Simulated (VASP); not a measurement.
# CuNi3N (Pm-3m) in VASP: single point with LDA

Aim: the single point of CuNi3N with LDA.

Program: VASP 6.6.1. These are calculated values, not measurements. Logs are shortened: lines on timing, memory, paths and dates and some standing lists are left out, and cuts for length are marked.

## 1. The cell of the first run

It takes space group Pm-3m (No. 221, cubic). Conventional cell: a = 3.702 Å, b = 3.702 Å, c = 3.702 Å, α = 90.00°, β = 90.00°, γ = 90.00°. Within 3.5 Å of Cu (site symmetry m-3m) lie 12 Ni at 2.62 Å and 8 N at 3.21 Å. Within 2.5 Å of Ni (site symmetry 4/mmm) lie 2 N at 1.85 Å. N (site symmetry m-3m) has 6 Ni at 1.85 Å within 2.5 Å.

## 2. Single point, LDA, collinear spin, ferromagnetic start

Input file INCAR:

```
ALGO = Normal
EDIFF = 1E-6
ENCUT = 600
GGA = CA
GGA_COMPAT = False
ISIF = 2
ISMEAR = -1
ISPIN = 2
LASPH = True
LCHARG = True
LELF = True
LMAXMIX = 4
LORBIT = 11
LREAL = False
LVHAR = True
LWAVE = False
MAGMOM = 0 1.5 1.5 1.5 0
NBANDS = 35
NELM = 200
PREC = Accurate
SIGMA = 0.15
```

Input file KPOINTS:

```
k-points
0
Gamma
  6 6 6
```

Input file POSCAR:

```
CuNi3N
1.0
    3.7021300000      0.0000000000      0.0000000000
    0.0000000000      3.7021300000      0.0000000000
    0.0000000000      0.0000000000      3.7021300000
Cu Ni N
1 3 1
Direct
    0.0000000000      0.0000000000      0.0000000000
    0.0000000000      0.5000000000      0.5000000000
    0.5000000000      0.5000000000      0.0000000000
    0.5000000000      0.0000000000      0.5000000000
    0.5000000000      0.5000000000      0.5000000000
```

Potentials or basis: VASP PAW LDA potentials, release 64 (Cu, Ni, N).

Launch:

```console
$ cat potpaw_LDA.64/Cu/POTCAR potpaw_LDA.64/Ni/POTCAR potpaw_LDA.64/N/POTCAR > POTCAR
$ mpirun -np 1 vasp_std > vasp.out
```

OUTCAR:

```text
EDIFF = 1E-6
   ENCUT = 600
   GGA = CA
   ISIF = 2
   ISMEAR = -1
   ISPIN = 2
   LASPH = True
   LORBIT = 11
   LREAL = False
   NELM = 200
   PREC = Accurate

 ion  position               nearest neighbor table
   1  0.000  0.000  0.000-   2 2.62   3 2.62   4 2.62   2 2.62   4 2.62   2 2.62   3 2.62   2 2.62
                             3 2.62   4 2.62   4 2.62   3 2.62
   2  0.000  0.500  0.500-   5 1.85   5 1.85   4 2.62   1 2.62   1 2.62   3 2.62   1 2.62   4 2.62
                             1 2.62   3 2.62   4 2.62   3 2.62   3 2.62   4 2.62
   3  0.500  0.500  0.000-   5 1.85   5 1.85   4 2.62   1 2.62   2 2.62   4 2.62   2 2.62   1 2.62
                             4 2.62   4 2.62   1 2.62   2 2.62   2 2.62   1 2.62
   4  0.500  0.000  0.500-   5 1.85   5 1.85   3 2.62   1 2.62   1 2.62   3 2.62   2 2.62   3 2.62
                             2 2.62   3 2.62   1 2.62   2 2.62   1 2.62   2 2.62
   5  0.500  0.500  0.500-   2 1.85   3 1.85   4 1.85   3 1.85   4 1.85   2 1.85

  LATTYP: Found a simple cubic cell.
 ALAT       =     3.7021300000

  Lattice vectors:

 A1 = (   3.7021300000,   0.0000000000,   0.0000000000)
 A2 = (   0.0000000000,   3.7021300000,   0.0000000000)
 A3 = (   0.0000000000,   0.0000000000,   3.7021300000)

Analysis of symmetry for initial positions (statically):
=====================================================================
 Subroutine PRICEL returns:
 Original cell was already a primitive cell.

 Routine SETGRP: Setting up the symmetry group for a
 simple cubic supercell.

 Subroutine GETGRP returns: Found 48 space group operations
 (whereof 48 operations were pure point group operations)
 out of a pool of 48 trial point group operations.

The static configuration has the point symmetry O_h .

Analysis of symmetry for dynamics (positions and initial velocities):
=====================================================================
 Subroutine PRICEL returns:
 Original cell was already a primitive cell.

 Routine SETGRP: Setting up the symmetry group for a
 simple cubic supercell.

 Subroutine GETGRP returns: Found 48 space group operations
 (whereof 48 operations were pure point group operations)
 out of a pool of 48 trial point group operations.

The dynamic configuration has the point symmetry O_h .

Analysis of structural, dynamic, and magnetic symmetry:
=====================================================================
 Subroutine PRICEL returns:
 Original cell was already a primitive cell.

 Routine SETGRP: Setting up the symmetry group for a
 simple cubic supercell.

 Subroutine GETGRP returns: Found 48 space group operations
 (whereof 48 operations were pure point group operations)
 out of a pool of 48 trial point group operations.

The overall configuration has the point symmetry O_h .

 Subroutine INISYM returns: Found 48 space group operations
 (whereof 48 operations are pure point group operations),
 and found     1 'primitive' translations

----------------------------------------------------------------------------------------

                                     Primitive cell

  volume of cell :      50.7405

  direct lattice vectors                    reciprocal lattice vectors
     3.702130000  0.000000000  0.000000000     0.270114772  0.000000000  0.000000000
     0.000000000  3.702130000  0.000000000     0.000000000  0.270114772  0.000000000
     0.000000000  0.000000000  3.702130000     0.000000000  0.000000000  0.270114772

  length of vectors
     3.702130000  3.702130000  3.702130000     0.270114772  0.270114772  0.270114772

  position of ions in fractional coordinates (direct lattice)
     0.000000000  0.000000000  0.000000000
     0.000000000  0.500000000  0.500000000
     0.500000000  0.500000000  0.000000000
     0.500000000  0.000000000  0.500000000
     0.500000000  0.500000000  0.500000000

  ion indices of the primitive-cell ions
   primitive index   ion index
                 1           1
                 2           2
                 3           3
                 4           4
                 5           5

----------------------------------------------------------------------------------------
[... 30 lines left out ...]
  0.500000  0.000000  0.000000      3.000000
  0.166667  0.166667  0.000000     12.000000
  0.333333  0.166667  0.000000     24.000000
[... 12 lines left out ...]
  0.500000  0.500000  0.333333      6.000000
  0.500000  0.500000  0.500000      1.000000
   k-points           NKPTS =     20   k-points in BZ     NKDIM =     20   number of bands    NBANDS=     35
   number of dos      NEDOS =    301   number of ions     NIONS =      5
   total plane-waves  NPLWV =  27000
   dimension x,y,z NGX =    30 NGY =   30 NGZ =   30
   dimension x,y,z NGXF=    60 NGYF=   60 NGZF=   60
   ions per type =               1   3   1
   NGX,Y,Z   is equivalent  to a cutoff of  13.47, 13.47, 13.47 a.u.
   NGXF,Y,Z  is equivalent  to a cutoff of  26.94, 26.94, 26.94 a.u.
 SYSTEM =  unknown system
   PREC   = accura    normal or accurate (medium, high low for compatibility)
   ISTART =      0    job   : 0-new  1-cont  2-samecut
   ICHARG =      2    charge: 1-file 2-atom 10-const
   ISPIN  =      2    spin polarized calculation?
   LNONCOLLINEAR =      F non collinear calculations
   LSORBIT =      F    spin-orbit coupling
   LASPH  =      T    aspherical Exc in radial PAW
   ENCUT  =  600.0 eV  44.10 Ry    6.64 a.u.   7.39  7.39  7.39*2*pi/ulx,y,z
   NELM   =    200;   NELMIN=  2; NELMDL= -5     # of ELM steps
   EDIFF  = 0.1E-05   stopping-criterion for ELM
   LREAL  =      F    real-space projection
   EDIFFG = 0.1E-04   stopping-criterion for IOM
   NSW    =      0    number of steps for IOM
   IBRION =     -1    ionic relax: 0-MD 1-quasi-New 2-CG
   NFREE  =      0    steps in history (QN), initial steepest desc. (CG)
   ISIF   =      2    stress and relaxation
   ISYM   =      2    0-nonsym 1-usesym 2-fastsym
   POTIM  = 0.5000    time-step for ionic-motion
   TEBEG  =    0.0;   TEEND  =   0.0 temperature during run
   PSTRESS=    0.0 pullay stress
   NELECT =      46.0000    total number of electrons
   NUPDOWN=      -1.0000    fix difference up-down
   EMIN   =  10.00;   EMAX   =-10.00  energy-range for DOS
   EFERMI =   0.00;   METHOD = LEGACY
   ISMEAR =    -1;   SIGMA  =   0.15  broadening in eV -4-tet -1-fermi 0-gaus
   EFERMI_NEDOS =   21; number of points for ismear=-14 and -15
   IALGO  =     38    algorithm
   IMIX   =      4    mixing-type and parameters
     AMIX     =   0.40;   BMIX     =  1.00
     AMIX_MAG =   1.60;   BMIX_MAG =  1.00
  volume/ion in A,a.u.               =      10.15        68.48
  Fermi-wavevector in a.u.,A,eV,Ry     =   1.584440  2.994157 34.156744  2.510450
  Thomas-Fermi vector in A             =   2.684057
   LORBIT       =     11    0 simple, 1 ext, 2 COOP (PROOUT), +10 PAW based schemes
   GGA     = CA    functional components
   LHFCALC =     F    Hartree Fock is set to
   AEXX    =    0.0000 exact exchange contribution
   IVDW    =     0    specifies the selected vdW correction
   LEPSILON=     F    determine dielectric tensor
   LRPA    =     F    only Hartree local field effects (RPA)
 spin polarized calculation
  energy-cutoff  :      600.00
  volume of cell :       50.74
 maximum number of plane-waves:      1743
 NGX is ok and might be reduce to    30

 number of electron      45.9999995 magnetization      -0.0033526

 number of electron      45.9999995 magnetization       0.0001646

 Free energy of the ion-electron system (eV)
  ---------------------------------------------------
  ext. energy  EPLUGINS =         0.00000000
  ---------------------------------------------------
  free energy    TOTEN  =       -34.16277040 eV

  energy without entropy =      -33.83198712  energy(sigma->0) =      -33.99737876

 E-fermi :   8.5663     XC(G=0): -13.3798

 val. band max:        8.5581339029   @ k =   0.3333   0.3333   0.0000
 cond. band min:       8.5765706141   @ k =   0.3333   0.3333   0.0000
 fundamental gap:      0.0184367112
 Fermi energy:         8.5663012051

 spin component 1

 k-point     1 :       0.0000    0.0000    0.0000
  band No.  band energies     occupation
      1      -8.8831      1.00000
      2       1.5636      1.00000
      3       3.3643      1.00000
      4       3.3643      1.00000
      5       3.3643      1.00000
      6       4.5670      1.00000
[... 749 lines left out ...]
     34      27.2770      0.00000
     35      27.3400      0.00000
 Fermi energy:         8.5663012051

 spin component 2

 k-point     1 :       0.0000    0.0000    0.0000
  band No.  band energies     occupation
      1      -8.8831      1.00000
      2       1.5636      1.00000
      3       3.3643      1.00000
      4       3.3643      1.00000
      5       3.3643      1.00000
      6       4.5670      1.00000
[... 749 lines left out ...]
     34      27.2645      0.00000
     35      27.3400      0.00000

------------------------ aborting loop because EDIFF is reached ----------------------------------------

  FORCE on cell =-STRESS in cart. coord.  units (eV):
  Direction    XX          YY          ZZ          XY          YZ          ZX
  --------------------------------------------------------------------------------------
  -------------------------------------------------------------------------------------
  Total       -2.9396247     -2.9396247     -2.9396247      0.0000000      0.0000000      0.0000000
  in kB      -92.8212625    -92.8212625    -92.8212625      0.0000000      0.0000000      0.0000000
  external PRESSURE =     -92.8212625 kB  Pullay stress =       0.0000000 kB

 VOLUME and BASIS-vectors are now :
 -----------------------------------------------------------------------------
  energy-cutoff  :      600.00
  volume of cell :       50.74
      direct lattice vectors                 reciprocal lattice vectors
     3.702130000  0.000000000  0.000000000     0.270114772  0.000000000  0.000000000
     0.000000000  3.702130000  0.000000000     0.000000000  0.270114772  0.000000000
     0.000000000  0.000000000  3.702130000     0.000000000  0.000000000  0.270114772

 POSITION                                       TOTAL-FORCE (eV/Angst)
 -----------------------------------------------------------------------------------
      0.00000      0.00000      0.00000         0.000000      0.000000      0.000000
      0.00000      1.85106      1.85106         0.000000      0.000000      0.000000
      1.85106      1.85106      0.00000         0.000000      0.000000      0.000000
      1.85106      0.00000      1.85106         0.000000      0.000000      0.000000
      1.85106      1.85106      1.85106         0.000000      0.000000      0.000000
 -----------------------------------------------------------------------------------
    total drift:                                0.000000      0.000000     -0.000000

  FREE ENERGIE OF THE ION-ELECTRON SYSTEM (eV)
  ---------------------------------------------------
  free  energy   TOTEN  =       -34.1627704038 eV

  energy  without entropy=      -33.8319871191  energy(sigma->0) =      -33.99737876

 total charge

# of ion       s       p       d       tot
------------------------------------------
    1        0.410   0.338   9.226   9.973
    2        0.452   0.593   8.462   9.507
    3        0.452   0.593   8.462   9.507
    4        0.452   0.593   8.462   9.507
    5        1.223   2.492   0.000   3.714
--------------------------------------------------
tot          2.987   4.608  34.613  42.208

 magnetization (x)

# of ion       s       p       d       tot
------------------------------------------
    1       -0.000  -0.000  -0.000  -0.000
    2        0.000   0.000   0.000   0.000
    3        0.000   0.000   0.000   0.000
    4        0.000   0.000   0.000   0.000
    5       -0.000   0.000   0.000   0.000
--------------------------------------------------
tot          0.000   0.000   0.000   0.000
```

It took 93 s on 1 thread of Intel Xeon 8481C, shared host; peak memory 0.21 GiB.

What came out:

```
Free energy                                           : -34.1628 eV
Pressure                                              : -9.3 GPa
Band gap on the k mesh                                : zero (filled and empty bands overlap)
Net moment                                            : 0.00 μB per cell
Valence electrons inside the program's atomic spheres : Cu 9.97; Ni 9.51; N 3.71
```

Caveat: the cell stands under tension; the moments typed at the start vanished in this run.
